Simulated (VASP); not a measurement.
# Ra2HN (R-3m) in VASP: a series of runs

The runs below take Ra2HN through single point, relaxation of shape and atoms at fixed volume, with PBE.

Everything below comes from runs of VASP 6.6.1. Logs are shortened: lines on timing, memory, paths and dates and some standing lists are left out, and cuts for length are marked.

### 1 The cell of the first run

Symmetry: R-3m, No. 166, trigonal system. Conventional cell: a = 4.147 Å, b = 4.147 Å, c = 21.423 Å, α = 90.00°, β = 90.00°, γ = 120.00°. Ra (site symmetry 3m) has 3 N at 2.86 Å and 3 H at 3.12 Å and 9 Ra at 3.94 to 4.15 Å within 4.2 Å. H (site symmetry -3m) has 6 Ra at 3.12 Å and 6 H at 4.15 Å and 6 N at 4.30 Å within 4.3 Å. N (site symmetry -3m) has 6 Ra at 2.86 Å within 3.8 Å.

### 2 Single point, PBE

The input, INCAR:

```
PREC     = Accurate       # precision mode
ENCUT    = 520            # plane-wave cutoff, eV
EDIFF    = 1E-7           # SCF threshold, eV
ISMEAR   = 0              # smearing method
SIGMA    = 0.05           # smearing width, eV
LREAL    = F              # projectors in reciprocal space
LASPH    = T              # aspherical terms in the spheres
NELM     = 100            # most SCF steps
ALGO     = Normal         # electronic algorithm
ISIF     = 2              # what is computed and relaxed
LWAVE    = F              # write WAVECAR
LCHARG   = F              # write CHGCAR
GGA      = PE             # functional
NBANDS   = 21             # bands
```

The input, KPOINTS:

```
regular mesh
0
Gamma
  6 6 6
```

The input, POSCAR:

```
Ra2HN
1.0
    2.0735000197      1.1971357946      7.1411300509
   -2.0735000197      1.1971357946      7.1411300509
    0.0000000000     -2.3942715890      7.1411300510
Ra H N
2 1 1
Direct
    0.2397648645      0.2397648645      0.2397648645
    0.7602351355      0.7602351355      0.7602351355
    0.0000000000      0.0000000000      0.0000000000
    0.5000000000      0.5000000000      0.5000000000
```

Potentials or basis: VASP PAW PBE potentials, release 64 (Ra_sv, H, N).

Launch:

```
> cat potpaw_PBE.64/Ra_sv/POTCAR potpaw_PBE.64/H/POTCAR potpaw_PBE.64/N/POTCAR > POTCAR
> mpirun -np 1 vasp_std > vasp.out
```

OUTCAR:

```text
PREC = Accurate
   ENCUT = 520
   EDIFF = 1E-7
   ISMEAR = 0
   LREAL = F
   LASPH = T
   NELM = 100
   ISIF = 2
   GGA = PE

 ion  position               nearest neighbor table
   1  0.240  0.240  0.240-
   2  0.760  0.760  0.760-
   3  0.000  0.000  0.000-
   4  0.500  0.500  0.500-

  LATTYP: Found a trigonal (rhomboedric) cell.
 ALAT       =     7.5318174995
 COS(alpha) =     0.8484211853

  Lattice vectors:

 A1 = (   2.0735000197,   1.1971357946,   7.1411300509)
 A2 = (  -2.0735000197,   1.1971357946,   7.1411300509)
 A3 = (   0.0000000000,  -2.3942715890,   7.1411300510)

Analysis of symmetry for initial positions (statically):
=====================================================================
 Subroutine PRICEL returns:
 Original cell was already a primitive cell.

 Routine SETGRP: Setting up the symmetry group for a
 trigonal (rhombohedral) supercell.

 Subroutine GETGRP returns: Found 12 space group operations
 (whereof 12 operations were pure point group operations)
 out of a pool of 12 trial point group operations.

The static configuration has the point symmetry D_3d.

Analysis of symmetry for dynamics (positions and initial velocities):
=====================================================================
 Subroutine PRICEL returns:
 Original cell was already a primitive cell.

 Routine SETGRP: Setting up the symmetry group for a
 trigonal (rhombohedral) supercell.

 Subroutine GETGRP returns: Found 12 space group operations
 (whereof 12 operations were pure point group operations)
 out of a pool of 12 trial point group operations.

The dynamic configuration has the point symmetry D_3d.

 Subroutine INISYM returns: Found 12 space group operations
 (whereof 12 operations are pure point group operations),
 and found     1 'primitive' translations

----------------------------------------------------------------------------------------

                                     Primitive cell

  volume of cell :     106.3569

  direct lattice vectors                    reciprocal lattice vectors
     2.073500020  1.197135795  7.141130051     0.241138170  0.139221187  0.046677953
    -2.073500020  1.197135795  7.141130051    -0.241138170  0.139221187  0.046677953
     0.000000000 -2.394271589  7.141130051     0.000000000 -0.278442375  0.046677953

  length of vectors
     7.531817500  7.531817500  7.531817500     0.282327801  0.282327801  0.282327801

  position of ions in fractional coordinates (direct lattice)
     0.239764865  0.239764865  0.239764865
     0.760235135  0.760235135  0.760235135
     0.000000000  0.000000000  0.000000000
     0.500000000  0.500000000  0.500000000

  ion indices of the primitive-cell ions
   primitive index   ion index
                 1           1
                 2           2
                 3           3
                 4           4

----------------------------------------------------------------------------------------

 KPOINTS: regular mesh

Automatic generation of k-mesh.
 Grid dimensions read from file:
 generate k-points for:    6    6    6

 Generating k-lattice:

  Cartesian coordinates                     Fractional coordinates (reciprocal lattice)
     0.040189695  0.023203531  0.007779659     0.166666667  0.000000000  0.000000000
    -0.040189695  0.023203531  0.007779659     0.000000000  0.166666667  0.000000000
     0.000000000 -0.046407062  0.007779659    -0.000000000 -0.000000000  0.166666667

  Length of vectors
     0.047054634  0.047054634  0.047054634

  Shift w.r.t. Gamma in fractional coordinates (k-lattice)
     0.000000000  0.000000000  0.000000000

 Subroutine IBZKPT returns following result:
 ===========================================

 Found     32 irreducible k-points:

 Following reciprocal coordinates:
            Coordinates               Weight
  0.000000  0.000000  0.000000      1.000000
  0.166667 -0.000000  0.000000      6.000000
  0.333333  0.000000  0.000000      6.000000
  0.500000 -0.000000  0.000000      3.000000
  0.166667  0.166667  0.000000      6.000000
  0.333333  0.166667  0.000000     12.000000
[... 16 lines left out ...]
  0.500000  0.500000  0.166667      6.000000
 -0.333333  0.500000  0.166667     12.000000
 [... further k-points ...]
   k-points           NKPTS =     32   k-points in BZ     NKDIM =     32   number of bands    NBANDS=     21
   number of dos      NEDOS =    301   number of ions     NIONS =      4
   total plane-waves  NPLWV = 175616
   dimension x,y,z NGX =    56 NGY =   56 NGZ =   56
   dimension x,y,z NGXF=   112 NGYF=  112 NGZF=  112
   ions per type =               2   1   1
   NGX,Y,Z   is equivalent  to a cutoff of  12.36, 12.36, 12.36 a.u.
   NGXF,Y,Z  is equivalent  to a cutoff of  24.72, 24.72, 24.72 a.u.
 SYSTEM =  unknown system
   PREC   = accura    normal or accurate (medium, high low for compatibility)
   ISTART =      0    job   : 0-new  1-cont  2-samecut
   ICHARG =      2    charge: 1-file 2-atom 10-const
   ISPIN  =      1    spin polarized calculation?
   LNONCOLLINEAR =      F non collinear calculations
   LSORBIT =      F    spin-orbit coupling
   LASPH  =      T    aspherical Exc in radial PAW
   ENCUT  =  520.0 eV  38.22 Ry    6.18 a.u.  14.00 14.00 14.00*2*pi/ulx,y,z
   NELM   =    100;   NELMIN=  2; NELMDL= -5     # of ELM steps
   EDIFF  = 0.1E-06   stopping-criterion for ELM
   LREAL  =      F    real-space projection
   EDIFFG = 0.1E-05   stopping-criterion for IOM
   NSW    =      0    number of steps for IOM
   IBRION =     -1    ionic relax: 0-MD 1-quasi-New 2-CG
   NFREE  =      0    steps in history (QN), initial steepest desc. (CG)
   ISIF   =      2    stress and relaxation
   ISYM   =      2    0-nonsym 1-usesym 2-fastsym
   POTIM  = 0.5000    time-step for ionic-motion
   TEBEG  =    0.0;   TEEND  =   0.0 temperature during run
   PSTRESS=    0.0 pullay stress
   NELECT =      26.0000    total number of electrons
   NUPDOWN=      -1.0000    fix difference up-down
   EMIN   =  10.00;   EMAX   =-10.00  energy-range for DOS
   EFERMI =   0.00;   METHOD = LEGACY
   ISMEAR =     0;   SIGMA  =   0.05  broadening in eV -4-tet -1-fermi 0-gaus
   EFERMI_NEDOS =   21; number of points for ismear=-14 and -15
   IALGO  =     38    algorithm
   IMIX   =      4    mixing-type and parameters
     AMIX     =   0.40;   BMIX     =  1.00
     AMIX_MAG =   1.60;   BMIX_MAG =  1.00
  volume/ion in A,a.u.               =      26.59       179.43
  Fermi-wavevector in a.u.,A,eV,Ry     =   1.023632  1.934385 14.256504  1.047823
  Thomas-Fermi vector in A             =   2.157376
   LORBIT       =      0    0 simple, 1 ext, 2 COOP (PROOUT), +10 PAW based schemes
   GGA     = PE    functional components
   LHFCALC =     F    Hartree Fock is set to
   AEXX    =    0.0000 exact exchange contribution
   IVDW    =     0    specifies the selected vdW correction
   LEPSILON=     F    determine dielectric tensor
   LRPA    =     F    only Hartree local field effects (RPA)
 non-spin polarized calculation
 Gauss-broadening in eV      SIGMA  =   0.05
  energy-cutoff  :      520.00
  volume of cell :      106.36
 maximum number of plane-waves:      2903
   NGX = 29   NGY = 29   NGZ = 29

 number of electron      26.0000000 magnetization

 Free energy of the ion-electron system (eV)
  ---------------------------------------------------
  ext. energy  EPLUGINS =         0.00000000
  ---------------------------------------------------
  free energy    TOTEN  =       -15.67790648 eV

  energy without entropy =      -15.67790648  energy(sigma->0) =      -15.67790648

 E-fermi :   3.8363     XC(G=0):  -8.9189

 val. band max:        3.5464571411   @ k =   0.5000  -0.0000   0.0000
 cond. band min:       4.4144032124   @ k =   0.5000   0.5000   0.5000
 fundamental gap:      0.8679460713
 Fermi energy:         3.8363164170

 k-point     1 :       0.0000    0.0000    0.0000
  band No.  band energies     occupation
      1     -25.6579      2.00000
      2     -25.5493      2.00000
      3      -9.2474      2.00000
      4      -7.0068      2.00000
      5      -7.0068      2.00000
      6      -6.9385      2.00000
[... 13 lines left out ...]
     20       8.4632      0.00000
     21       8.9561      0.00000

 k-point     2 :       0.1667   -0.0000    0.0000
  band No.  band energies     occupation
      1     -25.6331      2.00000
      2     -25.5381      2.00000
      3      -9.1850      2.00000
      4      -7.4677      2.00000
      5      -7.2965      2.00000
      6      -7.1072      2.00000
[... 13 lines left out ...]
     20       8.7928      0.00000
     21       9.4044      0.00000

 k-point     3 :       0.3333    0.0000    0.0000
  band No.  band energies     occupation
      1     -25.5786      2.00000
      2     -25.5197      2.00000
      3      -9.2052      2.00000
      4      -7.9476      2.00000
      5      -7.6491      2.00000
      6      -7.2826      2.00000
[... 13 lines left out ...]
     20       9.0680      0.00000
     21       9.6869      0.00000

 k-point     4 :       0.5000   -0.0000    0.0000
  band No.  band energies     occupation
      1     -25.5440      2.00000
      2     -25.5176      2.00000
      3      -9.3090      2.00000
      4      -8.1547      2.00000
      5      -7.5060      2.00000
      6      -7.3629      2.00000
[... 13 lines left out ...]
     20      10.0793      0.00000
     21      10.6007      0.00000

 k-point     5 :       0.1667    0.1667    0.0000
  band No.  band energies     occupation
      1     -25.6324      2.00000
      2     -25.5389      2.00000
      3      -9.1785      2.00000
      4      -7.5321      2.00000
      5      -7.2400      2.00000
      6      -7.1223      2.00000
[... 13 lines left out ...]
     20       8.4086      0.00000
     21       9.6323      0.00000
[... 382 lines left out ...]
     20       9.6541      0.00000
     21      10.3455      0.00000

 k-point    22 :      -0.1667    0.3333    0.1667
  band No.  band energies     occupation
      1     -25.5484      2.00000
      2     -25.5132      2.00000
      3      -9.2461      2.00000
      4      -8.0728      2.00000
      5      -7.6954      2.00000
      6      -7.4960      2.00000
[... 13 lines left out ...]
     20       9.5409      0.00000
     21      10.3679      0.00000

 k-point    23 :       0.5000    0.5000    0.1667
  band No.  band energies     occupation
      1     -25.5749      2.00000
      2     -25.5234      2.00000
      3      -9.2358      2.00000
      4      -8.0575      2.00000
      5      -7.4149      2.00000
      6      -7.3203      2.00000
[... 13 lines left out ...]
     20       9.4107      0.00000
     21       9.8852      0.00000

 k-point    24 :      -0.3333    0.5000    0.1667
  band No.  band energies     occupation
      1     -25.5454      2.00000
      2     -25.5162      2.00000
      3      -9.2687      2.00000
      4      -8.1224      2.00000
      5      -7.6757      2.00000
      6      -7.3878      2.00000
[... 13 lines left out ...]
     20      10.0794      0.00000
     21      10.5728      0.00000

 [... further k-points ...]
[... 5 lines left out ...]
  --------------------------------------------------------------------------------------
  -------------------------------------------------------------------------------------
  Total        0.0281961      0.0281961     -0.0255417     -0.0000000     -0.0000000     -0.0000000
  in kB        0.4247499      0.4247499     -0.3847640     -0.0000000     -0.0000000     -0.0000000
  external PRESSURE =       0.1549119 kB  Pullay stress =       0.0000000 kB

 VOLUME and BASIS-vectors are now :
 -----------------------------------------------------------------------------
  energy-cutoff  :      520.00
  volume of cell :      106.36
      direct lattice vectors                 reciprocal lattice vectors
     2.073500020  1.197135795  7.141130051     0.241138170  0.139221187  0.046677953
    -2.073500020  1.197135795  7.141130051    -0.241138170  0.139221187  0.046677953
     0.000000000 -2.394271589  7.141130051     0.000000000 -0.278442375  0.046677953

 POSITION                                       TOTAL-FORCE (eV/Angst)
 -----------------------------------------------------------------------------------
      0.00000      0.00000      5.13658         0.000000      0.000000      0.011410
      0.00000      0.00000     16.28681         0.000000     -0.000000     -0.011410
      0.00000      0.00000      0.00000         0.000000      0.000000      0.000000
      0.00000      0.00000     10.71170         0.000000      0.000000      0.000000
 -----------------------------------------------------------------------------------
    total drift:                               -0.000000      0.000000     -0.000000

  FREE ENERGIE OF THE ION-ELECTRON SYSTEM (eV)
  ---------------------------------------------------
  free  energy   TOTEN  =       -15.6779064762 eV

  energy  without entropy=      -15.6779064762  energy(sigma->0) =      -15.67790648
```

It took 4.8 min on 1 thread of Intel Xeon Platinum 8259CL at 2.50GHz (Skylake/Cascade Lake), shared host; peak memory 0.47 GiB.

What came out:

| Property | Result |
| --- | --- |
| Free energy | -15.6779 eV |
| Pressure | 0.0 GPa |
| Largest force | 0.011 eV/Å |
| Band gap on the k mesh | 0.87 eV (least direct gap 1.24 eV) |

Forces in eV/Å, atoms in the order of the input:
```
Ra   0.000  0.000  0.011
Ra   0.000  0.000 -0.011
H    0.000  0.000  0.000
N    0.000  0.000  0.000
```

Caveat: spin-orbit coupling is left out, which moves the levels of the heavy elements.

[end of part 1 of 2]
